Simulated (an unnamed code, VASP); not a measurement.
# One calculation of Ga4As3P, two programs

```xyz
8
Lattice="-2.8421 2.8421 5.6825 2.8421 -2.8421 5.6825 2.8421 2.8421 -5.6825" Properties=species:S:1:pos:R:3 pbc="T T T"
Ga    1.3836    1.3836   -1.3945
Ga    1.4585    1.4585    4.2880
Ga    1.4585   -1.4585    7.0769
Ga   -1.4585    1.4585    7.0769
P     0.0000    0.0000    0.0000
As    2.8421    0.0000    2.8412
As    0.0000    2.8421    2.8412
As    0.0000    0.0000    5.6825
```

Alike in both runs: functional PBE; k mesh 10 × 10 × 10; occupations gaussian, width 0.02 eV; no spin polarisation.

The unnamed code relaxed the structure, and its values are those at the end. VASP's run is a single point on that final structure, the one shown.

|  | VASP | unnamed code |
| --- | --- | --- |
| version | VASP 6.6.1 | unnamed code |
| potentials or method | VASP PAW PBE potentials, release 64 (Ga_d, P, As) | scalar-relativistic, plane waves, PAW |
| plane-wave cutoff (eV) | 520 | 420 |
| valence electrons in the cell | 72 | 102 |

VASP gave:

| Property | Result |
| --- | --- |
| gap on the k mesh at the Fermi level (eV) | 0.50 |
| least direct gap on the mesh (eV) | 0.50 |
| pressure (GPa) | 0.2 |
| rms of the force components (eV/Å) | 0.005 |

Task: Estimate the unnamed code's values.

Result: gap on the k mesh at the Fermi level (eV): 0.50; least direct gap on the mesh (eV): 0.50; pressure (GPa): 0.0; rms of the force components (eV/Å): 0.000.

The functional is the same, so the differences come from potentials, cutoffs and numerics. VASP's potentials hold 72 valence electrons a cell and the unnamed code's 102, so a difference there can come from the potentials and not from the codes.

Cost of the runs:

|  | unnamed code | VASP |
| --- | --- | --- |
| wall time | 6.7 min | not given |
| run on | 1 thread | 1 core |
| processor | Intel Xeon Platinum 8259CL (Skylake/Cascade Lake) | virtual AMD Turin |
| launch command | `dft run input.yaml --threads 1 --pin off --max-ram 2560MiB --backend cpu --events-out ev --progress --plain --runs-dir out` | `mpirun -np 1 vasp_std > vasp.out` |

Each time is that of a single run on a host shared with other jobs, which can slow it. The unnamed code's time covers its whole relaxation, of 4 steps. The unnamed code was a development build. These times show the scale of the cost.
